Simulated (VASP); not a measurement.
# TaSi4W (P4/nmm) in VASP: relaxation of shape and atoms at fixed volume with PBE

Aim: the relaxation of shape and atoms at fixed volume of TaSi4W with PBE.

Program: VASP 6.6.1. These are calculated values, not measurements. Logs are shortened: lines on timing, memory, paths and dates and some standing lists are left out, and cuts for length are marked.

### 1 The cell of the first run

The structure is tetragonal, space group P4/nmm (No. 129). The conventional cell has a = 3.182 Å, b = 3.182 Å, c = 15.799 Å, α = 90.00°, β = 90.00°, γ = 90.00°. Within 3.5 Å of Ta (site symmetry 4mm) lie 10 Si at 2.62 to 2.66 Å and 4 Ta at 3.18 Å. Si (site symmetry 4mm) has 9 Si at 2.59 to 3.18 Å and 5 Ta at 2.64 to 2.66 Å within 3.4 Å. Si (site symmetry 4mm) has 9 Si at 2.60 to 3.18 Å and 1 W at 2.61 Å and 4 Ta at 2.62 Å within 3.4 Å. Si (site symmetry 4mm) has 9 Si at 2.58 to 3.18 Å and 4 W at 2.60 Å and 1 Ta at 2.65 Å within 3.4 Å. Si (site symmetry 4mm) has 5 W at 2.58 to 2.59 Å and 9 Si at 2.58 to 3.18 Å within 3.4 Å. W (site symmetry 4mm) has 10 Si at 2.58 to 2.61 Å and 4 W at 3.18 Å within 3.4 Å.

### 2 Relaxation of shape and atoms at fixed volume, PBE (13.33 Å³/atom)

Input file INCAR:

```
ALGO = Normal ; EDIFF = 1E-7
EDIFFG = -0.01 ; ENCUT = 500
GGA = PE ; GGA_COMPAT = F
IBRION = 2 ; ISIF = 4
ISMEAR = 0 ; LASPH = T
LCHARG = F ; LREAL = F
LWAVE = F ; NELM = 120
NELMIN = 4 ; NSW = 50
PREC = Accurate ; SIGMA = 0.1
```

Input file KPOINTS:

```
k-points
0
Gamma
  10 10 2
```

Input file POSCAR:

```
TaSi4W
1.0
    3.1824934629      0.0000000000      0.0000000000
    0.0000000000      3.1824934629      0.0000000000
    0.0000000000      0.0000000000     15.7992812781
Ta Si W
2 8 2
Direct
    0.0000000000      0.5000000000      0.8722243156
    0.5000000000      0.0000000000      0.1277756844
    0.5000000000      0.0000000000      0.9592010979
    0.5000000000      0.0000000000      0.7869124685
    0.0000000000      0.5000000000      0.0407989021
    0.0000000000      0.5000000000      0.2130875315
    0.0000000000      0.5000000000      0.7044618769
    0.0000000000      0.5000000000      0.5411605059
    0.5000000000      0.0000000000      0.2955381231
    0.5000000000      0.0000000000      0.4588394941
    0.5000000000      0.0000000000      0.6219486126
    0.0000000000      0.5000000000      0.3780513874
```

Potentials or basis: VASP PAW PBE potentials, release 64 (Ta_pv, Si, W_sv).

Started as:

```bash
cat potpaw_PBE.64/Ta_pv/POTCAR potpaw_PBE.64/Si/POTCAR potpaw_PBE.64/W_sv/POTCAR > POTCAR
mpirun -np 1 vasp_std > vasp.out
```

OUTCAR:

```text
EDIFF = 1E-7
   EDIFFG = -0.01
   ENCUT = 500
   GGA = PE
   IBRION = 2
   ISIF = 4
   ISMEAR = 0
   LASPH = T
   LREAL = F
   NELM = 120
   NELMIN = 4
   NSW = 50
   PREC = Accurate

 ion  position               nearest neighbor table
   1  0.000  0.500  0.872-   4 2.62   4 2.62   4 2.62   4 2.62   3 2.64   3 2.64   3 2.64   3 2.64
                             7 2.65   5 2.66
   2  0.500  0.000  0.128-   6 2.62   6 2.62   6 2.62   6 2.62   5 2.64   5 2.64   5 2.64   5 2.64
                             9 2.65   3 2.66
   3  0.500  0.000  0.959-   5 2.59   5 2.59   5 2.59   5 2.59   1 2.64   1 2.64   1 2.64   1 2.64
                             2 2.66   4 2.72
   4  0.500  0.000  0.787-   7 2.60   7 2.60   7 2.60   7 2.60  11 2.61   1 2.62   1 2.62   1 2.62
                             1 2.62   3 2.72
   5  0.000  0.500  0.041-   3 2.59   3 2.59   3 2.59   3 2.59   2 2.64   2 2.64   2 2.64   2 2.64
                             1 2.66   6 2.72
   6  0.000  0.500  0.213-   9 2.60   9 2.60   9 2.60   9 2.60  12 2.61   2 2.62   2 2.62   2 2.62
                             2 2.62   5 2.72
   7  0.000  0.500  0.704-   8 2.58   4 2.60   4 2.60   4 2.60   4 2.60  11 2.60  11 2.60  11 2.60
                            11 2.60   1 2.65
   8  0.000  0.500  0.541-  12 2.58   7 2.58  11 2.59  11 2.59  11 2.59  11 2.59  10 2.60  10 2.60
                            10 2.60  10 2.60
   9  0.500  0.000  0.296-  10 2.58   6 2.60   6 2.60   6 2.60   6 2.60  12 2.60  12 2.60  12 2.60
                            12 2.60   2 2.65
  10  0.500  0.000  0.459-  11 2.58   9 2.58  12 2.59  12 2.59  12 2.59  12 2.59   8 2.60   8 2.60
                             8 2.60   8 2.60
  11  0.500  0.000  0.622-  10 2.58   8 2.59   8 2.59   8 2.59   8 2.59   7 2.60   7 2.60   7 2.60
                             7 2.60   4 2.61
  12  0.000  0.500  0.378-   8 2.58  10 2.59  10 2.59  10 2.59  10 2.59   9 2.60   9 2.60   9 2.60
                             9 2.60   6 2.61

  LATTYP: Found a simple tetragonal cell.
 ALAT       =     3.1824934629
 C/A-ratio  =     4.9644347937

  Lattice vectors:

 A1 = (   3.1824934629,   0.0000000000,   0.0000000000)
 A2 = (   0.0000000000,   3.1824934629,   0.0000000000)
 A3 = (   0.0000000000,   0.0000000000,  15.7992812781)

Analysis of symmetry for initial positions (statically):
=====================================================================
 Subroutine PRICEL returns:
 Original cell was already a primitive cell.

 Routine SETGRP: Setting up the symmetry group for a
 simple tetragonal supercell.

 Subroutine GETGRP returns: Found 16 space group operations
 (whereof  8 operations were pure point group operations)
 out of a pool of 16 trial point group operations.

The static configuration has the point symmetry D_2d.
 The point group associated with its full space group is D_4h.

Analysis of symmetry for dynamics (positions and initial velocities):
=====================================================================
 Subroutine PRICEL returns:
 Original cell was already a primitive cell.

 Routine SETGRP: Setting up the symmetry group for a
 simple tetragonal supercell.

 Subroutine GETGRP returns: Found 16 space group operations
 (whereof  8 operations were pure point group operations)
 out of a pool of 16 trial point group operations.

The dynamic configuration has the point symmetry D_2d.
 The point group associated with its full space group is D_4h.

 Subroutine INISYM returns: Found 16 space group operations
 (whereof  8 operations are pure point group operations),
 and found     1 'primitive' translations

----------------------------------------------------------------------------------------

                                     Primitive cell

  volume of cell :     160.0193

  direct lattice vectors                    reciprocal lattice vectors
     3.182493463  0.000000000  0.000000000     0.314219027  0.000000000  0.000000000
     0.000000000  3.182493463  0.000000000     0.000000000  0.314219027  0.000000000
     0.000000000  0.000000000 15.799281278     0.000000000  0.000000000  0.063294018

  length of vectors
     3.182493463  3.182493463 15.799281278     0.314219027  0.314219027  0.063294018

  position of ions in fractional coordinates (direct lattice)
     0.000000000  0.500000000  0.872224316
     0.500000000  0.000000000  0.127775684
     0.500000000  0.000000000  0.959201098
     0.500000000  0.000000000  0.786912468
     0.000000000  0.500000000  0.040798902
     0.000000000  0.500000000  0.213087532
     0.000000000  0.500000000  0.704461877
     0.000000000  0.500000000  0.541160506
[... 32 lines left out ...]
     0.000000000  0.031421903  0.000000000     0.000000000  0.100000000  0.000000000
     0.000000000  0.000000000  0.031647009     0.000000000  0.000000000  0.500000000

  Length of vectors
     0.031421903  0.031421903  0.031647009

  Shift w.r.t. Gamma in fractional coordinates (k-lattice)
     0.000000000  0.000000000  0.000000000

 Subroutine IBZKPT returns following result:
 ===========================================

 Found     42 irreducible k-points:

 Following reciprocal coordinates:
            Coordinates               Weight
  0.000000  0.000000  0.000000      1.000000
  0.100000  0.000000  0.000000      4.000000
  0.200000  0.000000  0.000000      4.000000
  0.300000  0.000000  0.000000      4.000000
  0.400000  0.000000  0.000000      4.000000
  0.500000  0.000000  0.000000      2.000000
[... 16 lines left out ...]
  0.100000  0.000000  0.500000      4.000000
  0.200000  0.000000  0.500000      4.000000
 [... further k-points ...]
   k-points           NKPTS =     42   k-points in BZ     NKDIM =     42   number of bands    NBANDS=     49
   number of dos      NEDOS =    301   number of ions     NIONS =     12
   total plane-waves  NPLWV =  69120
   dimension x,y,z NGX =    24 NGY =   24 NGZ =  120
   dimension x,y,z NGXF=    48 NGYF=   48 NGZF=  240
   ions per type =               2   8   2
   NGX,Y,Z   is equivalent  to a cutoff of  12.54, 12.54, 12.63 a.u.
   NGXF,Y,Z  is equivalent  to a cutoff of  25.07, 25.07, 25.25 a.u.
 SYSTEM =  unknown system
   PREC   = accura    normal or accurate (medium, high low for compatibility)
   ISTART =      0    job   : 0-new  1-cont  2-samecut
   ICHARG =      2    charge: 1-file 2-atom 10-const
   ISPIN  =      1    spin polarized calculation?
   LNONCOLLINEAR =      F non collinear calculations
   LSORBIT =      F    spin-orbit coupling
   LASPH  =      T    aspherical Exc in radial PAW
   ENCUT  =  500.0 eV  36.75 Ry    6.06 a.u.   5.80  5.80 28.81*2*pi/ulx,y,z
   NELM   =    120;   NELMIN=  4; NELMDL= -5     # of ELM steps
   EDIFF  = 0.1E-06   stopping-criterion for ELM
   LREAL  =      F    real-space projection
   EDIFFG = -.1E-01   stopping-criterion for IOM
   NSW    =     50    number of steps for IOM
   IBRION =      2    ionic relax: 0-MD 1-quasi-New 2-CG
   NFREE  =      1    steps in history (QN), initial steepest desc. (CG)
   ISIF   =      4    stress and relaxation
   ISYM   =      2    0-nonsym 1-usesym 2-fastsym
   POTIM  = 0.5000    time-step for ionic-motion
   TEBEG  =    0.0;   TEEND  =   0.0 temperature during run
   PSTRESS=    0.0 pullay stress
   NELECT =      82.0000    total number of electrons
   NUPDOWN=      -1.0000    fix difference up-down
   EMIN   =  10.00;   EMAX   =-10.00  energy-range for DOS
   EFERMI =   0.00;   METHOD = LEGACY
   ISMEAR =     0;   SIGMA  =   0.10  broadening in eV -4-tet -1-fermi 0-gaus
   EFERMI_NEDOS =   21; number of points for ismear=-14 and -15
   IALGO  =     38    algorithm
   IMIX   =      4    mixing-type and parameters
     AMIX     =   0.40;   BMIX     =  1.00
     AMIX_MAG =   1.60;   BMIX_MAG =  1.00
  volume/ion in A,a.u.               =      13.33        89.99
  Fermi-wavevector in a.u.,A,eV,Ry     =   1.310052  2.475640 23.350825  1.716237
  Thomas-Fermi vector in A             =   2.440609
   LORBIT       =      0    0 simple, 1 ext, 2 COOP (PROOUT), +10 PAW based schemes
   GGA     = PE    functional components
   LHFCALC =     F    Hartree Fock is set to
   AEXX    =    0.0000 exact exchange contribution
   IVDW    =     0    specifies the selected vdW correction
   LEPSILON=     F    determine dielectric tensor
   LRPA    =     F    only Hartree local field effects (RPA)
 conjugate gradient relaxation of ions
 non-spin polarized calculation
 Gauss-broadening in eV      SIGMA  =   0.10
  energy-cutoff  :      500.00
  volume of cell :      160.02
 maximum number of plane-waves:      4112
 NGX is ok and might be reduce to    24

--------------------------------------- Ionic step        1  -------------------------------------------

 number of electron      81.9999992 magnetization

 Free energy of the ion-electron system (eV)
  ---------------------------------------------------
  ext. energy  EPLUGINS =         0.00000000
  ---------------------------------------------------
  free energy    TOTEN  =       -96.98230351 eV

  energy without entropy =      -96.97069246  energy(sigma->0) =      -96.97649799

------------------------ aborting loop because EDIFF is reached ----------------------------------------

  FORCE on cell =-STRESS in cart. coord.  units (eV):
  Direction    XX          YY          ZZ          XY          YZ          ZX
  --------------------------------------------------------------------------------------
  -------------------------------------------------------------------------------------
  Total       13.9248385     13.9248385     14.8959867      0.0000000      0.0000000      0.0000000
  in kB      139.4210596    139.4210596    149.1445834      0.0000000      0.0000000      0.0000000
  external PRESSURE =     142.6622342 kB  Pullay stress =       0.0000000 kB
[... 217 lines left out ...]
--------------------------------------- Ionic step        6  -------------------------------------------

 number of electron      81.9999993 magnetization

 Free energy of the ion-electron system (eV)
  ---------------------------------------------------
  ext. energy  EPLUGINS =         0.00000000
  ---------------------------------------------------
  free energy    TOTEN  =       -96.98470051 eV

  energy without entropy =      -96.97316093  energy(sigma->0) =      -96.97893072

 E-fermi :  10.8829     XC(G=0): -12.5234

 val. band max:       10.8659436345   @ k =   0.2000   0.1000   0.0000
 cond. band min:      10.8931550639   @ k =   0.1000   0.0000   0.0000
 fundamental gap:      0.0272114294
 Fermi energy:        10.8829024500

 k-point     1 :       0.0000    0.0000    0.0000
  band No.  band energies     occupation
      1     -62.7143      2.00000
      2     -62.7142      2.00000
      3     -27.0107      2.00000
      4     -27.0000      2.00000
      5     -26.9611      2.00000
      6     -26.9611      2.00000
[... 1237 lines left out ...]
     48      13.8053      0.00000
     49      13.9051      0.00000

 [... further k-points ...]

------------------------ aborting loop because EDIFF is reached ----------------------------------------

  FORCE on cell =-STRESS in cart. coord.  units (eV):
  Direction    XX          YY          ZZ          XY          YZ          ZX
  --------------------------------------------------------------------------------------
  -------------------------------------------------------------------------------------
  Total       14.0957657     14.0957657     14.0964091      0.0000000      0.0000000      0.0000000
  in kB      141.1324512    141.1324512    141.1388929      0.0000000      0.0000000      0.0000000
  external PRESSURE =     141.1345984 kB  Pullay stress =       0.0000000 kB
[... 27 lines left out ...]
  FREE ENERGIE OF THE ION-ELECTRON SYSTEM (eV)
  ---------------------------------------------------
  free  energy   TOTEN  =       -96.9847005055 eV

  energy  without entropy=      -96.9731609277  energy(sigma->0) =      -96.97893072

 reached required accuracy - stopping structural energy minimisation
```

It took 27 min on 1 thread of Intel Xeon 8259CL, shared host; peak memory 0.44 GiB.

Results:

- Free energy: -96.9847 eV
- Energy gained by relaxing: 0.2 meV/atom
- Ionic steps: 6
- Pressure after relaxing: 14.1 GPa
- Band gap on the k mesh: zero (bands 41 and 42 overlap by 2.51 eV)

Forces in eV/Å, atoms in the order of the input:
```
Ta   0.000  0.000  0.000
Ta   0.000  0.000  0.000
Si   0.000  0.000  0.002
Si   0.000  0.000  0.000
Si   0.000  0.000 -0.002
Si   0.000  0.000  0.000
Si   0.000  0.000 -0.001
Si   0.000  0.000  0.002
Si   0.000  0.000  0.001
Si   0.000  0.000 -0.002
W    0.000  0.000  0.000
W    0.000  0.000  0.000
```

The path:
```
step  energy change (eV)  largest force (eV/Å)  pressure (GPa)  volume (Å³)
   1              0.0000                0.0964           14.27       160.02
   2             -0.0021                0.0424           14.11       160.02
   3             -0.0021                0.0459           14.13       160.02
   4             -0.0024                0.0146           14.12       160.02
   5             -0.0024                0.0123           14.11       160.02
   6             -0.0024                0.0020           14.11       160.02
```

Final structure:
```xyz
12
Lattice="3.1795 0.0000 0.0000 0.0000 3.1795 0.0000 0.0000 0.0000 15.8295" Properties=species:S:1:pos:R:3 pbc="T T T"
Ta    3.1795    1.5897   13.8078
Ta    1.5897    0.0000    2.0217
Si    1.5897    0.0000   15.1893
Si    1.5897    0.0000   12.4522
Si    3.1795    1.5897    0.6402
Si    0.0000    1.5897    3.3773
Si    0.0000    1.5897   11.1567
Si    3.1795    1.5897    8.5629
Si    1.5897    3.1795    4.6728
Si    1.5897    0.0000    7.2666
W     1.5897    0.0000    9.8462
W     3.1795    1.5897    5.9833
```

Caveat: spin-orbit coupling is left out, which moves the levels of the heavy elements.

The gap in the log of VASP goes by the Fermi energy; the results here count the filled bands.